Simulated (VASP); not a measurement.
InSbTe3:

```
CELL_PARAMETERS angstrom
5.24336 0.00000 0.00000
-2.62168 4.54089 0.00000
0.00000 0.00000 8.27404
ATOMIC_POSITIONS crystal
In 0.66667 0.33333 0.22507
Sb 0.33333 0.66667 0.77965
Te 0.00000 0.00000 0.00449
Te 0.33333 0.66667 0.36494
Te 0.66667 0.33333 0.62586
```

The cell was generated, and may not be a known phase.

| Property | Result |
| --- | --- |
| Program | VASP 6.6.1 |
| Task | relaxation of cell and atoms |
| Functional | PBE |
| Potentials or basis | VASP PAW PBE potentials, release 64 (In_d, Sb, Te) |
| Cutoff | 600 eV |
| k mesh | 6 × 6 × 2 |
| Occupations | gaussian, width 0.1 eV |
| Spin | no spin polarisation |

At the start: pressure -4.7 GPa; volume 39.40 Å³/atom.

Task: How do energy, volume and symmetry change on relaxing?

Result: Over 28 steps the energy falls by 365.1 meV/atom and the volume is 33.78 Å³/atom (-14.3 %); space group P3m1 (No. 156, to 0.1 Å) before and after.

Step by step:
```csv
step,energy change (eV),largest force (eV/Å),pressure (GPa),volume (Å³)
1,0.0000,0.6066,-4.68,197.00
2,-0.7252,0.4894,-0.01,165.86
3,-0.7385,0.5548,0.94,162.30
4,-1.0023,0.7719,1.24,160.72
5,-1.3768,1.4520,4.50,153.65
6,-1.5199,1.2598,3.22,156.94
7,-1.6910,0.5990,0.05,166.40
8,-1.6914,0.6411,0.23,165.80
9,-1.7109,0.5391,0.15,165.82
10,-1.7519,0.4333,-0.07,165.84
11,-1.7613,0.2907,-0.37,165.77
12,-1.7685,0.3442,-0.27,165.82
13,-1.7788,0.2987,-0.04,164.84
14,-1.7933,0.2356,0.65,162.18
15,-1.8018,0.1587,0.36,163.10
16,-1.8081,0.1870,-0.14,164.81
17,-1.8103,0.1504,-0.05,164.66
18,-1.8127,0.1172,0.22,164.27
19,-1.8150,0.1128,0.09,165.07
20,-1.8175,0.1216,-0.23,167.09
21,-1.8199,0.0896,-0.12,167.10
22,-1.8226,0.0784,0.08,167.13
23,-1.8215,0.1134,0.50,167.18
24,-1.8232,0.0748,0.23,167.15
25,-1.8249,0.0493,0.06,168.33
26,-1.8251,0.0518,-0.02,168.95
27,-1.8251,0.0528,-0.02,168.90
28,-1.8253,0.0348,0.00,168.91
```

Final structure:
```
In Sb Te
1.0
     4.34130    0.00000    0.00000
    -2.17065    3.75968    0.00000
     0.00000    0.00000   10.34887
In Sb Te
1 1 3
Direct
  0.66667 0.33333 0.19348
  0.33333 0.66667 0.81337
  0.00000 0.00000 0.00441
  0.33333 0.66667 0.33784
  0.66667 0.33333 0.65089
```

Caveat: the k points lie up to 0.30 Å⁻¹ apart in the final cell; a cell axis changed by over 15 % at a fixed basis, so the end point is rough; this functional lacks dispersion, which binds layers or chains, so the pressure and a relaxed spacing across them are unreliable.

Time and hardware: the PBE cell relaxation behind this (5 atoms in its input) took 14 min of wall time on one MPI rank of AMD EPYC 9R45 (Zen 5). Launch command: `mpirun -np 1 vasp_std > vasp.out`. The host was shared with other jobs.
